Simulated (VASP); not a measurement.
# Nb (Im-3m) in VASP: further runs

Aim: see how the results for Nb move with the level of theory and the settings. Levels: PBE, LDA. Tasks: single point, relaxation of cell and atoms.

Everything below comes from runs of VASP 6.6.1. Logs are shortened: lines on timing, memory, paths and dates and some standing lists are left out, and cuts for length are marked.

### 1 The cell of the first run

It takes space group Im-3m (No. 229, cubic). Conventional cell: a = 3.310 Å, b = 3.310 Å, c = 3.310 Å, α = 90.00°, β = 90.00°, γ = 90.00°. Nb (site symmetry m-3m) has 14 Nb at 2.87 to 3.31 Å within 3.8 Å.

### 2 Single point, PBE

Contents of INCAR:

```
PREC = Accurate ; ENCUT = 520
EDIFF = 1E-6 ; ISMEAR = -1
SIGMA = 0.08 ; LREAL = False
LASPH = True ; NELM = 100
ALGO = Normal ; ISIF = 2
LWAVE = False ; LCHARG = False
GGA = PE ; NBANDS = 12
```

Contents of KPOINTS:

```
Automatic mesh
0
Gamma
  16 16 16
```

Contents of POSCAR:

```
Nb
1.0
   -1.6549121188      1.6549121188      1.6549121188
    1.6549121188     -1.6549121188      1.6549121188
    1.6549121188      1.6549121188     -1.6549121188
Nb
1
Direct
    0.0000000000      0.0000000000      0.0000000000
```

Potentials or basis: VASP PAW PBE potentials, release 64 (Nb_sv).

Launch:

```bash
> cat potpaw_PBE.64/Nb_sv/POTCAR > POTCAR
> mpirun -np 1 vasp_std > vasp.out
```

OUTCAR:

```text
PREC = Accurate
   ENCUT = 520
   EDIFF = 1E-6
   ISMEAR = -1
   LREAL = False
   LASPH = True
   NELM = 100
   ISIF = 2
   GGA = PE

 ion  position               nearest neighbor table
   1  0.000  0.000  0.000-

  LATTYP: Found a body centered cubic cell.
 ALAT       =     3.3098242376

  Lattice vectors:

 A1 = (  -1.6549121188,   1.6549121188,   1.6549121188)
 A2 = (   1.6549121188,  -1.6549121188,   1.6549121188)
 A3 = (   1.6549121188,   1.6549121188,  -1.6549121188)

Analysis of symmetry for initial positions (statically):
=====================================================================
 Subroutine PRICEL returns:
 Original cell was already a primitive cell.

 Routine SETGRP: Setting up the symmetry group for a
 body centered cubic supercell.

 Subroutine GETGRP returns: Found 48 space group operations
 (whereof 48 operations were pure point group operations)
 out of a pool of 48 trial point group operations.

The static configuration has the point symmetry O_h .

Analysis of symmetry for dynamics (positions and initial velocities):
=====================================================================
 Subroutine PRICEL returns:
 Original cell was already a primitive cell.

 Routine SETGRP: Setting up the symmetry group for a
 body centered cubic supercell.

 Subroutine GETGRP returns: Found 48 space group operations
 (whereof 48 operations were pure point group operations)
 out of a pool of 48 trial point group operations.

The dynamic configuration has the point symmetry O_h .

 Subroutine INISYM returns: Found 48 space group operations
 (whereof 48 operations are pure point group operations),
 and found     1 'primitive' translations

----------------------------------------------------------------------------------------

                                     Primitive cell

  volume of cell :      18.1295

  direct lattice vectors                    reciprocal lattice vectors
    -1.654912119  1.654912119  1.654912119     0.000000000  0.302130847  0.302130847
     1.654912119 -1.654912119  1.654912119     0.302130847  0.000000000  0.302130847
     1.654912119  1.654912119 -1.654912119     0.302130847  0.302130847  0.000000000

  length of vectors
     2.866391872  2.866391872  2.866391872     0.427277541  0.427277541  0.427277541

  position of ions in fractional coordinates (direct lattice)
     0.000000000  0.000000000  0.000000000

  ion indices of the primitive-cell ions
   primitive index   ion index
                 1           1

----------------------------------------------------------------------------------------

 KPOINTS: Automatic mesh

Automatic generation of k-mesh.
 Grid dimensions read from file:
 generate k-points for:   16   16   16

 Generating k-lattice:

  Cartesian coordinates                     Fractional coordinates (reciprocal lattice)
     0.000000000  0.018883178  0.018883178     0.062500000  0.000000000  0.000000000
     0.018883178  0.000000000  0.018883178     0.000000000  0.062500000  0.000000000
     0.018883178  0.018883178  0.000000000     0.000000000  0.000000000  0.062500000

  Length of vectors
     0.026704846  0.026704846  0.026704846

  Shift w.r.t. Gamma in fractional coordinates (k-lattice)
     0.000000000  0.000000000  0.000000000

 Subroutine IBZKPT returns following result:
 ===========================================

 Found    145 irreducible k-points:

 Following reciprocal coordinates:
            Coordinates               Weight
  0.000000  0.000000  0.000000      1.000000
  0.062500  0.000000  0.000000     12.000000
  0.125000  0.000000  0.000000     12.000000
  0.187500  0.000000  0.000000     12.000000
  0.250000  0.000000  0.000000     12.000000
  0.312500  0.000000  0.000000     12.000000
[... 16 lines left out ...]
  0.187500  0.187500  0.000000     24.000000
  0.250000  0.187500  0.000000     48.000000
 [... further k-points ...]
   k-points           NKPTS =    145   k-points in BZ     NKDIM =    145   number of bands    NBANDS=     12
   number of dos      NEDOS =    301   number of ions     NIONS =      1
   total plane-waves  NPLWV =  13824
   dimension x,y,z NGX =    24 NGY =   24 NGZ =   24
   dimension x,y,z NGXF=    48 NGYF=   48 NGZF=   48
   ions per type =               1
   NGX,Y,Z   is equivalent  to a cutoff of  13.92, 13.92, 13.92 a.u.
   NGXF,Y,Z  is equivalent  to a cutoff of  27.84, 27.84, 27.84 a.u.
 SYSTEM =  unknown system
   PREC   = accura    normal or accurate (medium, high low for compatibility)
   ISTART =      0    job   : 0-new  1-cont  2-samecut
   ICHARG =      2    charge: 1-file 2-atom 10-const
   ISPIN  =      1    spin polarized calculation?
   LNONCOLLINEAR =      F non collinear calculations
   LSORBIT =      F    spin-orbit coupling
   LASPH  =      T    aspherical Exc in radial PAW
   ENCUT  =  520.0 eV  38.22 Ry    6.18 a.u.   5.33  5.33  5.33*2*pi/ulx,y,z
   NELM   =    100;   NELMIN=  2; NELMDL= -5     # of ELM steps
   EDIFF  = 0.1E-05   stopping-criterion for ELM
   LREAL  =      F    real-space projection
   EDIFFG = 0.1E-04   stopping-criterion for IOM
   NSW    =      0    number of steps for IOM
   IBRION =     -1    ionic relax: 0-MD 1-quasi-New 2-CG
   NFREE  =      0    steps in history (QN), initial steepest desc. (CG)
   ISIF   =      2    stress and relaxation
   ISYM   =      2    0-nonsym 1-usesym 2-fastsym
   POTIM  = 0.5000    time-step for ionic-motion
   TEBEG  =    0.0;   TEEND  =   0.0 temperature during run
   PSTRESS=    0.0 pullay stress
   NELECT =      13.0000    total number of electrons
   NUPDOWN=      -1.0000    fix difference up-down
   EMIN   =  10.00;   EMAX   =-10.00  energy-range for DOS
   EFERMI =   0.00;   METHOD = LEGACY
   ISMEAR =    -1;   SIGMA  =   0.08  broadening in eV -4-tet -1-fermi 0-gaus
   EFERMI_NEDOS =   21; number of points for ismear=-14 and -15
   IALGO  =     38    algorithm
   IMIX   =      4    mixing-type and parameters
     AMIX     =   0.40;   BMIX     =  1.00
     AMIX_MAG =   1.60;   BMIX_MAG =  1.00
  volume/ion in A,a.u.               =      18.13       122.34
  Fermi-wavevector in a.u.,A,eV,Ry     =   1.465304  2.769023 29.213277  2.147115
  Thomas-Fermi vector in A             =   2.581177
   LORBIT       =      0    0 simple, 1 ext, 2 COOP (PROOUT), +10 PAW based schemes
   GGA     = PE    functional components
[... 5 lines left out ...]
 non-spin polarized calculation
  energy-cutoff  :      520.00
  volume of cell :       18.13
 maximum number of plane-waves:       496
 NGX is ok and might be reduce to    24
   NGX = 11   NGY = 11   NGZ = 11

 number of electron      13.0000000 magnetization

 Free energy of the ion-electron system (eV)
  ---------------------------------------------------
  ext. energy  EPLUGINS =         0.00000000
  ---------------------------------------------------
  free energy    TOTEN  =       -10.23285029 eV

  energy without entropy =      -10.20186526  energy(sigma->0) =      -10.21735777

 E-fermi :  11.1024     XC(G=0): -12.4657

 val. band max:       11.0935738938   @ k =   0.1250   0.0000   0.0000
 cond. band min:      11.1054181146   @ k =  -0.1250   0.1875   0.0625
 fundamental gap:      0.0118442208
 Fermi energy:        11.1023742554

 k-point     1 :       0.0000    0.0000    0.0000
  band No.  band energies     occupation
      1     -43.2822      2.00000
      2     -18.5936      2.00000
      3     -18.5936      2.00000
      4     -18.5936      2.00000
      5       5.1548      2.00000
      6      11.4601      0.02261
      7      11.4601      0.02261
      8      11.4601      0.02261
      9      14.3479      0.00000
     10      14.3479      0.00000
     11      25.2901      0.00000
     12      25.2901      0.00000

 k-point     2 :       0.0625    0.0000    0.0000
  band No.  band energies     occupation
      1     -43.2734      2.00000
      2     -18.6482      2.00000
      3     -18.6102      2.00000
      4     -18.5940      2.00000
      5       5.3152      2.00000
      6      11.3612      0.07575
      7      11.4365      0.03023
      8      11.6130      0.00338
      9      14.1957      0.00000
     10      14.3480      0.00000
     11      25.4216      0.00000
     12      25.5676      0.00000

 k-point     3 :       0.1250    0.0000    0.0000
  band No.  band energies     occupation
      1     -43.2479      2.00000
      2     -18.8016      2.00000
      3     -18.6571      2.00000
      4     -18.5953      2.00000
      5       5.7697      2.00000
      6      11.0936      1.05495
      7      11.3324      0.10672
      8      12.0648      0.00001
      9      13.8995      0.00000
     10      14.3588      0.00000
     11      25.7224      0.00000
     12      26.3676      0.00000

 k-point     4 :       0.1875    0.0000    0.0000
  band No.  band energies     occupation
      1     -43.2096      2.00000
      2     -19.0261      2.00000
      3     -18.7266      2.00000
      4     -18.5972      2.00000
      5       6.4262      2.00000
      6      10.7258      1.98210
      7      11.1234      0.86953
      8      12.7932      0.00000
      9      13.7465      0.00000
     10      14.4024      0.00000
     11      25.8606      0.00000
     12      27.2254      0.00000

 k-point     5 :       0.2500    0.0000    0.0000
  band No.  band energies     occupation
      1     -43.1640      2.00000
      2     -19.2834      2.00000
      3     -18.8074      2.00000
      4     -18.5996      2.00000
      5       7.0914      2.00000
      6      10.3324      1.99987
      7      10.9893      1.60881
      8      13.7567      0.00000
      9      13.8357      0.00000
     10      14.4988      0.00000
     11      25.4142      0.00000
     12      26.9557      0.00000

 k-point     6 :       0.3125    0.0000    0.0000
  band No.  band energies     occupation
      1     -43.1180      2.00000
      2     -19.5334      2.00000
      3     -18.8871      2.00000
      4     -18.6020      2.00000
      5       7.4824      2.00000
      6       9.9738      2.00000
      7      11.2741      0.20934
      8      14.0698      0.00000
      9      14.6505      0.00000
     10      14.8851      0.00000
     11      24.5100      0.00000
     12      25.8140      0.00000

 k-point     7 :       0.3750    0.0000    0.0000
  band No.  band energies     occupation
      1     -43.0787      2.00000
      2     -19.7401      2.00000
      3     -18.9537      2.00000
      4     -18.6040      2.00000
      5       7.5257      2.00000
      6       9.6920      2.00000
      7      12.0357      0.00002
      8      14.3057      0.00000
      9      14.8325      0.00000
     10      16.0510      0.00000
     11      23.5865      0.00000
     12      24.4841      0.00000

 k-point     8 :       0.4375    0.0000    0.0000
  band No.  band energies     occupation
      1     -43.0523      2.00000
      2     -19.8758      2.00000
      3     -18.9978      2.00000
      4     -18.6054      2.00000
      5       7.4393      2.00000
      6       9.5135      2.00000
      7      12.9042      0.00000
      8      14.4062      0.00000
      9      14.9890      0.00000
     10      17.0167      0.00000
     11      22.9273      0.00000
     12      23.4354      0.00000
[... 166 lines left out ...]
 k-point    20 :       0.3125    0.1250    0.0000
  band No.  band energies     occupation
      1     -43.0676      2.00000
      2     -19.7119      2.00000
      3     -19.0041      2.00000
      4     -18.6717      2.00000
      5       7.9666      2.00000
      6       9.7555      2.00000
      7      11.3219      0.12079
      8      14.0224      0.00000
      9      15.0982      0.00000
     10      16.8464      0.00000
     11      23.7827      0.00000
     12      24.7387      0.00000

 k-point    21 :       0.3750    0.1250    0.0000
  band No.  band energies     occupation
      1     -43.0432      2.00000
      2     -19.8208      2.00000
      3     -19.0619      2.00000
      4     -18.6746      2.00000
      5       7.8725      2.00000
      6       9.6119      2.00000
      7      11.9747      0.00004
      8      14.1999      0.00000
      9      15.2974      0.00000
     10      17.8580      0.00000
     11      22.9226      0.00000
     12      23.8070      0.00000

 k-point    22 :       0.4375    0.1250    0.0000
  band No.  band energies     occupation
      1     -43.0346      2.00000
      2     -19.8587      2.00000
      3     -19.0822      2.00000
      4     -18.6756      2.00000
      5       7.8236      2.00000
      6       9.5634      2.00000
      7      12.2629      0.00000
      8      14.2153      0.00000
      9      15.4360      0.00000
     10      18.2770      0.00000
     11      22.5064      0.00000
     12      23.5113      0.00000

 k-point    23 :       0.1875    0.1875    0.0000
  band No.  band energies     occupation
      1     -43.1075      2.00000
      2     -19.5043      2.00000
      3     -18.9131      2.00000
      4     -18.6911      2.00000
      5       8.0714      2.00000
      6      10.0415      2.00000
      7      10.4386      1.99950
      8      13.5581      0.00000
      9      14.9915      0.00000
     10      15.6409      0.00000
     11      25.0929      0.00000
     12      26.4491      0.00000

 k-point    24 :       0.2500    0.1875    0.0000
  band No.  band energies     occupation
      1     -43.0712      2.00000
      2     -19.6370      2.00000
      3     -19.0240      2.00000
      4     -18.7088      2.00000
      5       8.3768      2.00000
      6       9.8175      2.00000
      7      10.6610      1.99200
      8      13.7810      0.00000
      9      15.1067      0.00000
     10      16.9610      0.00000
     11      24.0658      0.00000
     12      25.6721      0.00000

 [... further k-points ...]

------------------------ aborting loop because EDIFF is reached ----------------------------------------

  FORCE on cell =-STRESS in cart. coord.  units (eV):
  Direction    XX          YY          ZZ          XY          YZ          ZX
  --------------------------------------------------------------------------------------
  -------------------------------------------------------------------------------------
  Total       -0.0375486     -0.0375486     -0.0375486      0.0000000     -0.0000000      0.0000000
  in kB       -3.3183329     -3.3183329     -3.3183329      0.0000000     -0.0000000      0.0000000
  external PRESSURE =      -3.3183329 kB  Pullay stress =       0.0000000 kB

 VOLUME and BASIS-vectors are now :
 -----------------------------------------------------------------------------
  energy-cutoff  :      520.00
  volume of cell :       18.13
      direct lattice vectors                 reciprocal lattice vectors
    -1.654912119  1.654912119  1.654912119     0.000000000  0.302130847  0.302130847
     1.654912119 -1.654912119  1.654912119     0.302130847  0.000000000  0.302130847
     1.654912119  1.654912119 -1.654912119     0.302130847  0.302130847  0.000000000

 POSITION                                       TOTAL-FORCE (eV/Angst)
 -----------------------------------------------------------------------------------
      0.00000      0.00000      0.00000         0.000000      0.000000     -0.000000
 -----------------------------------------------------------------------------------
    total drift:                                0.000000      0.000000     -0.000000

  FREE ENERGIE OF THE ION-ELECTRON SYSTEM (eV)
  ---------------------------------------------------
  free  energy   TOTEN  =       -10.2328502890 eV

  energy  without entropy=      -10.2018652600  energy(sigma->0) =      -10.21735777
```

Wall time 9.3 s (1 thread of Intel Xeon 6975P-C (Granite Rapids), shared host); peak memory 0.15 GiB.

What came out:

* Free energy: -10.2329 eV
* Pressure: -0.3 GPa

Levels at points of the mesh, in eV from the Fermi level:
| k point | band 4 | band 5 | band 6 | band 7 | band 8 | band 9 |
| --- | --- | --- | --- | --- | --- | --- |
| (0.00, 0.00, 0.00) | -29.70 | -5.95 | 0.36 | 0.36 | 0.36 | 3.25 |
| (0.50, 0.00, 0.00) | -29.71 | -3.71 | -1.65 | 2.24 | 3.27 | 3.95 |
| (0.50, 0.50, 0.50) | -30.61 | -3.70 | -3.70 | 5.55 | 5.55 | 5.55 |

(Continued in part 2 of 3.)
